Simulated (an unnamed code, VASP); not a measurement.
## AlGa3N4 in VASP and in the unnamed code

The input INCAR:

```
SYSTEM = AlGa3N4
PREC = Accurate
ENCUT = 520
EDIFF = 1E-7
ISMEAR = 0
SIGMA = 0.05
LREAL = .False.
LASPH = .True.
NELM = 60
ALGO = Normal
ISIF = 2
LWAVE = .False.
LCHARG = .False.
GGA = PS
NBANDS = 41
```

The input KPOINTS:

```
regular mesh
0
Gamma
  6 6 6
  0 0 0
```

Contents of POSCAR:

```
AlGa3N4
1.0
    4.4676279261      0.0000000000      0.0000000000
    0.0000000000      4.4676279261      0.0000000000
    0.0000000000      0.0000000000      4.4676279261
Al Ga N
1 3 4
Direct
    0.0000000000      0.0000000000      0.0000000000
    0.5000000000      0.5000000000      0.0000000000
    0.5000000000      0.0000000000      0.5000000000
    0.0000000000      0.5000000000      0.5000000000
    0.7550309220      0.7312899080      0.2687100920
    0.7550309220      0.2449690780      0.7550309220
    0.2449690780      0.7550309220      0.7550309220
    0.2449690780      0.2449690780      0.2449690780
```

Input for the unnamed code:

```yaml
crystal:
  lattice:
    - [4.4676279261, 0.0, 0.0]
    - [0.0, 4.4676279261, 0.0]
    - [0.0, 0.0, 4.4676279261]
  atoms:
    - { symbol: Al, position: [0.0, 0.0, 0.0] }
    - { symbol: Ga, position: [0.5, 0.5, 0.0] }
    - { symbol: Ga, position: [0.5, 0.0, 0.5] }
    - { symbol: Ga, position: [0.0, 0.5, 0.5] }
    - { symbol: "N", position: [0.755030922, 0.731289908, 0.268710092] }
    - { symbol: "N", position: [0.755030922, 0.244969078, 0.755030922] }
    - { symbol: "N", position: [0.244969078, 0.755030922, 0.755030922] }
    - { symbol: "N", position: [0.244969078, 0.244969078, 0.244969078] }
basis:
  ecutwfc: 420
kpoints:
  mp_grid: { grid: [6, 6, 6] }
hamiltonian:
  xc: pbesol
scf:
  occupations: { method: gaussian, width: 0.05 }
output:
  forces: true
  stress: true
  eigenvalues: true
```

Alike in both runs: task single point; functional PBEsol; k mesh 6 × 6 × 6; occupations gaussian, width 0.05 eV; no spin polarisation.

|  | VASP | unnamed code |
| --- | --- | --- |
| version | VASP 6.6.1 | unnamed code |
| potentials or method | VASP PAW PBE potentials, release 64 (Al, Ga_d, N) | scalar-relativistic, plane waves, PAW |
| plane-wave cutoff (eV) | 520 | 420 |
| valence electrons in the cell | 62 | 62 |

```csv
,VASP,unnamed code,unnamed code less VASP
gap on the k mesh at the Fermi level (eV),2.22,2.21,-0.019
least direct gap on the mesh (eV),2.22,2.21,-0.019
pressure (GPa),0.6,0.8,+0.18
"traceless stress, the component that is largest in VASP (GPa)",1.82,1.84,+0.023
rms of the force components (eV/Å),0.684,0.690,+0.0062
```

VASP's potentials were made for PBE, not for PBEsol. Atom by atom the forces differ by 0.009 eV/Å (rms over components).

How long it took:

- unnamed code: 24 s of wall time on 2 threads of an Intel Xeon at 2.5 GHz (Skylake/Cascade Lake), started by `dft run input.yaml --threads 2 --pin off --max-ram 5120MiB --backend cpu --events-out ev --progress --plain --runs-dir out`.

Each run was timed once on a host shared with other jobs, which can slow it. A time includes anything else that the run computed. The unnamed code was a development build. These times show the scale of the cost.
